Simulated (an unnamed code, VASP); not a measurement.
**Ga3F2: VASP beside the unnamed code**

```
Ga F
1.0
     3.77185    0.00000    0.00000
    -1.88593    3.26652    0.00000
     0.00000    0.00000    5.86839
Ga F
3 2
Direct
  0.00000 0.00000 0.00000
  0.33333 0.66667 0.64500
  0.66667 0.33333 0.35500
  0.33333 0.66667 0.24500
  0.66667 0.33333 0.75500
```

Alike in both runs: task single point; functional PBE; k mesh 6 × 6 × 4; occupations gaussian, width 0.1 eV; no spin polarisation.

|  | VASP | unnamed code |
| --- | --- | --- |
| version | VASP 6.6.1 | unnamed code |
| potentials or method | VASP PAW PBE potentials, release 64 (Ga_d, F) | scalar-relativistic, plane waves, PAW |
| plane-wave cutoff (eV) | 520 | 420 |
| valence electrons in the cell | 53 | 53 |

|  | VASP | unnamed code | unnamed code less VASP |
| --- | --- | --- | --- |
| gap on the k mesh at the Fermi level (eV) | none | none | - |
| pressure (GPa) | 21.9 | 21.8 | -0.07 |
| traceless stress, the component that is largest in VASP (GPa) | -0.58 | -0.57 | +0.016 |
| rms of the force components (eV/Å) | 0.570 | 0.562 | -0.0081 |

Atom by atom the forces differ by 0.008 eV/Å (rms over components). A gap of «none» marks a metal or a gap that the smearing closes. The functional is the same, so the differences come from potentials, cutoffs and numerics.

Run times:

- unnamed code: 1.9 s of wall time on 1 thread of an Intel Xeon 6975P-C (Granite Rapids), started by `dft run input.yaml --threads 1 --pin off --max-ram 2560MiB --backend cpu --events-out ev --progress --plain --runs-dir out`.

Each time is that of a single run on a shared host, so it is rough. A time includes anything else that the run computed. The unnamed code was a development build. These times show the scale of the cost.
